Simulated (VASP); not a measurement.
# AlMo9 in VASP: single point with PBE

Aim: the single point of AlMo9 with PBE.

Everything below comes from runs of VASP 6.6.1. Logs are shortened: lines on timing, memory, paths and dates and some standing lists are left out, and cuts for length are marked.

## (1) The cell of the first run

The cell holds a slab with vacuum, 10 atoms: a = 3.160 Å, b = 4.470 Å, c = 20.939 Å, α = 90.00°, β = 90.00°, γ = 90.00°.

## (2) Single point, PBE

INCAR

```
PREC = Accurate
ENCUT = 400
EDIFF = 1E-6
ISMEAR = 1
SIGMA = 0.1
LREAL = F
LASPH = T
NELM = 120
ALGO = Normal
ISIF = 2
LWAVE = F
LCHARG = T
LDIPOL = T
IDIPOL = 3
DIPOL = 0.5 0.5 0.500
GGA = PE
LELF = T
LVHAR = T
LVACPOTAV = T
NBANDS = 76
GGA_COMPAT = F
NELMDL = -8
```

KPOINTS

```
Automatic mesh
0
Gamma
  12 8 1
```

POSCAR

```
AlMo9
1.0
    1.8247097202      2.5805292695      0.0000000000
   -3.6494195288      2.5805292605      0.0000000000
    0.0000000000      0.0000000000     20.9392389597
Mo Al
9 1
Direct
    0.0000000000      0.0000000000      0.2909948833
    0.5000000000      0.5000000000      0.2928364871
    0.5000000000      1.0000000000      0.3946618574
    0.0000000000      0.5000000000      0.3925758076
    0.0000000000      1.0000000000      0.4969468990
    0.5000000000      0.5000000000      0.5031923881
    0.0000000000      0.5000000000      0.6070662801
    0.0000000000      1.0000000000      0.7124787871
    0.5000000000      0.5000000000      0.7047484725
    0.5000000000      0.0000000000      0.6044884934
```

Potentials or basis: VASP PAW PBE potentials, release 64 (Mo_sv, Al).

Command:

```bash
$ cat potpaw_PBE.64/Mo_sv/POTCAR potpaw_PBE.64/Al/POTCAR > POTCAR
$ mpirun -np 1 vasp_std > vasp.out
```

OUTCAR:

```text
PREC = Accurate
   ENCUT = 400
   EDIFF = 1E-6
   ISMEAR = 1
   LREAL = F
   LASPH = T
   NELM = 120
   ISIF = 2
   GGA = PE
   NELMDL = -8

 ion  position               nearest neighbor table
   1  0.000  0.000  0.291-   3 2.68   3 2.68   2 2.74   2 2.74   2 2.74   2 2.74   4 3.09   4 3.09

   2  0.500  0.500  0.293-   4 2.62   4 2.62   1 2.74   1 2.74   1 2.74   1 2.74   3 3.09   3 3.09

   3  0.500  0.000  0.395-   5 2.66   5 2.66   1 2.68   1 2.68   4 2.74   4 2.74   4 2.74   4 2.74
                             2 3.09   2 3.09   6 3.19   6 3.19
   4  0.000  0.500  0.393-   2 2.62   2 2.62   3 2.74   3 2.74   3 2.74   3 2.74   6 2.80   6 2.80
                             1 3.09   1 3.09   5 3.13   5 3.13
   5  0.000  0.000  0.497-   3 2.66   3 2.66   6 2.74   6 2.74   6 2.74   6 2.74  10 2.75  10 2.75
                             4 3.13   4 3.13   7 3.21   7 3.21
   6  0.500  0.500  0.503-   7 2.69   7 2.69   5 2.74   5 2.74   5 2.74   5 2.74   4 2.80   4 2.80
                            10 3.08  10 3.08   3 3.19   3 3.19
   7  0.000  0.500  0.607-   9 2.58   9 2.58   6 2.69   6 2.69  10 2.74  10 2.74  10 2.74  10 2.74
                             8 3.14   8 3.14   5 3.21   5 3.21
   8  0.000  0.000  0.712-   9 2.74   9 2.74   9 2.74   9 2.74  10 2.76  10 2.76   7 3.14   7 3.14

   9  0.500  0.500  0.705-   7 2.58   7 2.58   8 2.74   8 2.74   8 2.74   8 2.74  10 3.07  10 3.07

  10  0.500  0.000  0.604-   7 2.74   7 2.74   7 2.74   7 2.74   5 2.75   5 2.75   8 2.76   8 2.76
                             9 3.07   9 3.07   6 3.08   6 3.08

  LATTYP: Found a simple orthorhombic cell.
 ALAT       =     3.1604899737
 B/A-ratio  =     1.4142135770
 C/A-ratio  =     6.6253141551

  Lattice vectors:

 A1 = (   1.8247097202,   2.5805292695,   0.0000000000)
 A2 = (  -3.6494195288,   2.5805292605,   0.0000000000)
 A3 = (   0.0000000000,   0.0000000000,  20.9392389597)

Analysis of symmetry for initial positions (statically):
=====================================================================
 Subroutine PRICEL returns:
 Original cell was already a primitive cell.

 Routine SETGRP: Setting up the symmetry group for a
 simple orthorhombic supercell.

 Subroutine GETGRP returns: Found  4 space group operations
 (whereof  4 operations were pure point group operations)
 out of a pool of  8 trial point group operations.

The static configuration has the point symmetry C_2v.

Analysis of symmetry for dynamics (positions and initial velocities):
=====================================================================
 Subroutine PRICEL returns:
 Original cell was already a primitive cell.

 Routine SETGRP: Setting up the symmetry group for a
 simple orthorhombic supercell.

 Subroutine GETGRP returns: Found  4 space group operations
 (whereof  4 operations were pure point group operations)
 out of a pool of  8 trial point group operations.

The dynamic configuration has the point symmetry C_2v.

 Subroutine INISYM returns: Found  4 space group operations
 (whereof  4 operations are pure point group operations),
 and found     1 'primitive' translations

----------------------------------------------------------------------------------------

                                     Primitive cell

  volume of cell :     295.7908

  direct lattice vectors                    reciprocal lattice vectors
     1.824709720  2.580529269  0.000000000     0.182677455  0.258344937  0.000000000
    -3.649419529  2.580529261  0.000000000    -0.182677455  0.129172466  0.000000000
     0.000000000  0.000000000 20.939238960     0.000000000  0.000000000  0.047757228

  length of vectors
     3.160489974  4.469607831 20.939238960     0.316406636  0.223733275  0.047757228

  position of ions in fractional coordinates (direct lattice)
     0.000000000  0.000000000  0.290994883
     0.500000000  0.500000000  0.292836487
     0.500000000  1.000000000  0.394661857
     0.000000000  0.500000000  0.392575808
     0.000000000  0.000000000  0.496946899
     0.500000000  0.500000000  0.503192388
     0.000000000  0.500000000  0.607066280
     0.000000000  0.000000000  0.712478787
     0.500000000  0.500000000  0.704748473
     0.500000000  1.000000000  0.604488493

  ion indices of the primitive-cell ions
   primitive index   ion index
                 1           1
                 2           2
                 3           3
                 4           4
                 5           5
                 6           6
                 7           7
                 8           8
                 9           9
                10          10

----------------------------------------------------------------------------------------

 KPOINTS: Automatic mesh

Automatic generation of k-mesh.
 Grid dimensions read from file:
 generate k-points for:   12    8    1

 Generating k-lattice:

  Cartesian coordinates                     Fractional coordinates (reciprocal lattice)
     0.015223121  0.021528745  0.000000000     0.083333333  0.000000000  0.000000000
    -0.022834682  0.016146558  0.000000000    -0.000000000  0.125000000  0.000000000
     0.000000000  0.000000000  0.047757228     0.000000000  0.000000000  1.000000000

  Length of vectors
     0.026367220  0.027966659  0.047757228

  Shift w.r.t. Gamma in fractional coordinates (k-lattice)
     0.000000000  0.000000000  0.000000000

 Subroutine IBZKPT returns following result:
 ===========================================

 Found     35 irreducible k-points:

 Following reciprocal coordinates:
            Coordinates               Weight
  0.000000  0.000000  0.000000      1.000000
  0.083333  0.000000  0.000000      2.000000
  0.166667  0.000000  0.000000      2.000000
  0.250000  0.000000  0.000000      2.000000
  0.333333 -0.000000  0.000000      2.000000
  0.416667  0.000000  0.000000      2.000000
[... 16 lines left out ...]
  0.083333  0.375000  0.000000      4.000000
  0.166667  0.375000  0.000000      4.000000
 [... further k-points ...]
   k-points           NKPTS =     35   k-points in BZ     NKDIM =     35   number of bands    NBANDS=     76
   number of dos      NEDOS =    301   number of ions     NIONS =     10
   total plane-waves  NPLWV = 100800
   dimension x,y,z NGX =    24 NGY =   30 NGZ =  140
   dimension x,y,z NGXF=    48 NGYF=   60 NGZF=  280
   ions per type =               9   1
   NGX,Y,Z   is equivalent  to a cutoff of  12.62, 11.16, 11.12 a.u.
   NGXF,Y,Z  is equivalent  to a cutoff of  25.25, 22.32, 22.23 a.u.
 SYSTEM =  unknown system
   PREC   = accura    normal or accurate (medium, high low for compatibility)
   ISTART =      0    job   : 0-new  1-cont  2-samecut
   ICHARG =      2    charge: 1-file 2-atom 10-const
   ISPIN  =      1    spin polarized calculation?
   LNONCOLLINEAR =      F non collinear calculations
   LSORBIT =      F    spin-orbit coupling
   LASPH  =      T    aspherical Exc in radial PAW
   ENCUT  =  400.0 eV  29.40 Ry    5.42 a.u.   5.15  7.29 34.15*2*pi/ulx,y,z
   NELM   =    120;   NELMIN=  2; NELMDL= -8     # of ELM steps
   EDIFF  = 0.1E-05   stopping-criterion for ELM
   LREAL  =      F    real-space projection
   EDIFFG = 0.1E-04   stopping-criterion for IOM
   NSW    =      0    number of steps for IOM
   IBRION =     -1    ionic relax: 0-MD 1-quasi-New 2-CG
   NFREE  =      0    steps in history (QN), initial steepest desc. (CG)
   ISIF   =      2    stress and relaxation
   ISYM   =      2    0-nonsym 1-usesym 2-fastsym
   POTIM  = 0.5000    time-step for ionic-motion
   TEBEG  =    0.0;   TEEND  =   0.0 temperature during run
   PSTRESS=    0.0 pullay stress
   NELECT =     129.0000    total number of electrons
   NUPDOWN=      -1.0000    fix difference up-down
   EMIN   =  10.00;   EMAX   =-10.00  energy-range for DOS
   EFERMI =   0.00;   METHOD = LEGACY
   ISMEAR =     1;   SIGMA  =   0.10  broadening in eV -4-tet -1-fermi 0-gaus
   EFERMI_NEDOS =   21; number of points for ismear=-14 and -15
   IALGO  =     38    algorithm
   IMIX   =      4    mixing-type and parameters
     AMIX     =   0.40;   BMIX     =  1.00
     AMIX_MAG =   1.60;   BMIX_MAG =  1.00
  volume/ion in A,a.u.               =      29.58       199.61
  Fermi-wavevector in a.u.,A,eV,Ry     =   1.241490  2.346076 20.970618  1.541297
  Thomas-Fermi vector in A             =   2.375885
   LORBIT       =      0    0 simple, 1 ext, 2 COOP (PROOUT), +10 PAW based schemes
   GGA     = PE    functional components
   LHFCALC =     F    Hartree Fock is set to
   AEXX    =    0.0000 exact exchange contribution
   IVDW    =     0    specifies the selected vdW correction
   LEPSILON=     F    determine dielectric tensor
   LRPA    =     F    only Hartree local field effects (RPA)
 non-spin polarized calculation
 Methfessel and Paxton  Order N= 1 SIGMA  =   0.10
  energy-cutoff  :      400.00
  volume of cell :      295.79
 maximum number of plane-waves:      5424
 NGX is ok and might be reduce to    24
   NGX = 11   NGY = 15   NGZ = 69

 dipolmoment           0.000000      0.000000     -0.001476 electrons x Angstroem

 number of electron     129.0000000 magnetization

 dipolmoment           0.000000      0.000000      0.028977 electrons x Angstroem

 Free energy of the ion-electron system (eV)
  ---------------------------------------------------
  ext. energy  EPLUGINS =         0.00000000
  ---------------------------------------------------
  free energy    TOTEN  =       -97.31352440 eV

  energy without entropy =      -97.31859427  energy(sigma->0) =      -97.31521436

 E-fermi :   4.2261     XC(G=0):  -7.8815

 val. band max:        4.2243587712   @ k =   0.5000   0.3750   0.0000
 cond. band min:       4.2541460833   @ k =   0.5000   0.5000   0.0000
 fundamental gap:      0.0297873121
 Fermi energy:         4.2261025373

 k-point     1 :       0.0000    0.0000    0.0000
  band No.  band energies     occupation
      1     -56.9574      2.00000
      2     -56.7776      2.00000
      3     -56.7123      2.00000
      4     -56.6933      2.00000
      5     -56.6499      2.00000
      6     -56.4849      2.00000
[... 68 lines left out ...]
     75       6.0021     -0.00000
     76       6.2251     -0.00000

 k-point     2 :       0.0833    0.0000    0.0000
  band No.  band energies     occupation
      1     -56.9500      2.00000
      2     -56.7733      2.00000
      3     -56.7125      2.00000
      4     -56.6906      2.00000
      5     -56.6444      2.00000
      6     -56.4882      2.00000
[... 68 lines left out ...]
     75       6.1588     -0.00000
     76       6.2122     -0.00000

 k-point     3 :       0.1667    0.0000    0.0000
  band No.  band energies     occupation
      1     -56.9286      2.00000
      2     -56.7617      2.00000
      3     -56.7136      2.00000
      4     -56.6830      2.00000
      5     -56.6281      2.00000
      6     -56.4984      2.00000
[... 1648 lines left out ...]
     75       5.3060     -0.00000
     76       5.4353     -0.00000

 k-point    24 :       0.1667    0.3750    0.0000
  band No.  band energies     occupation
      1     -56.8649      2.00000
      2     -56.7817      2.00000
      3     -56.7337      2.00000
      4     -56.6439      2.00000
      5     -56.5891      2.00000
      6     -56.5416      2.00000
[... 68 lines left out ...]
     75       5.6112     -0.00000
     76       5.7086     -0.00000

 [... further k-points ...]
[... 5 lines left out ...]
  --------------------------------------------------------------------------------------
  -------------------------------------------------------------------------------------
  Total       -7.6408027     -6.5652000     -0.4704509      1.5211319      0.0000000      0.0000000
  in kB      -41.3870850    -35.5609876     -2.5482391      8.2393456      0.0000000      0.0000000
  external PRESSURE =     -26.4987706 kB  Pullay stress =       0.0000000 kB

 VOLUME and BASIS-vectors are now :
 -----------------------------------------------------------------------------
  energy-cutoff  :      400.00
  volume of cell :      295.79
      direct lattice vectors                 reciprocal lattice vectors
     1.824709720  2.580529269  0.000000000     0.182677455  0.258344937  0.000000000
    -3.649419529  2.580529261  0.000000000    -0.182677455  0.129172466  0.000000000
     0.000000000  0.000000000 20.939238960     0.000000000  0.000000000  0.047757228

 POSITION                                       TOTAL-FORCE (eV/Angst)
 -----------------------------------------------------------------------------------
      0.00000      0.00000      6.09321        -0.000000      0.000000     -0.030067
     -0.91235      2.58053      6.13177        -0.000000      0.000000     -0.039074
      0.91235      1.29026      8.26392         0.000000      0.000000     -0.003306
     -1.82471      1.29026      8.22024        -0.000000      0.000000      0.004919
      0.00000      0.00000     10.40569        -0.000000      0.000000      0.024518
     -0.91235      2.58053     10.53647        -0.000000     -0.000000      0.003146
     -1.82471      1.29026     12.71151        -0.000000      0.000000     -0.011055
      0.00000      0.00000     14.91876        -0.000000     -0.000000      0.013086
     -0.91235      2.58053     14.75690        -0.000000      0.000000      0.027721
      0.91235      1.29026     12.65753        -0.000000      0.000000      0.010114
 -----------------------------------------------------------------------------------
    total drift:                                0.000000      0.000000     -0.000013

  FREE ENERGIE OF THE ION-ELECTRON SYSTEM (eV)
  ---------------------------------------------------
  free  energy   TOTEN  =       -97.3135244015 eV

  energy  without entropy=      -97.3185942747  energy(sigma->0) =      -97.31521436

 vacuum level on the upper side and lower side of the slab         9.081         8.710
```

It took 16 min on 1 thread of Intel Xeon Platinum 8375C at 2.90GHz (Ice Lake), shared host; peak memory 0.54 GiB.

What came out:

* Free energy: -97.3135 eV
* Largest force: 0.039 eV/Å
* Band gap on the k mesh: zero (an odd number of electrons rules out a gap without spin polarisation)

Forces in eV/Å, atoms in the order of the input:
```
Mo   0.000  0.000 -0.030
Mo   0.000  0.000 -0.039
Mo   0.000  0.000 -0.003
Mo   0.000  0.000  0.005
Mo   0.000  0.000  0.025
Mo   0.000  0.000  0.003
Mo   0.000  0.000 -0.011
Mo   0.000  0.000  0.013
Mo   0.000  0.000  0.028
Al   0.000  0.000  0.010
```

Levels at points of the mesh, in eV from the Fermi level:
```csv
k point,band 61,band 62,band 63,band 64,band 65,band 66,band 67,band 68,band 69,band 70
"(0.00, 0.00, 0.00)",-0.40,-0.21,0.14,0.52,0.67,0.79,1.05,1.12,1.34,1.36
"(0.50, 0.00, 0.00)",-1.13,-1.07,-0.86,-0.71,-0.68,-0.52,0.07,0.50,0.53,0.88
"(0.00, 0.50, 0.00)",-0.67,-0.64,-0.50,-0.32,-0.28,-0.16,0.07,0.23,0.32,0.36
"(0.50, 0.50, 0.00)",-0.29,0.03,0.83,1.00,1.20,1.47,1.53,1.56,1.63,1.72
```
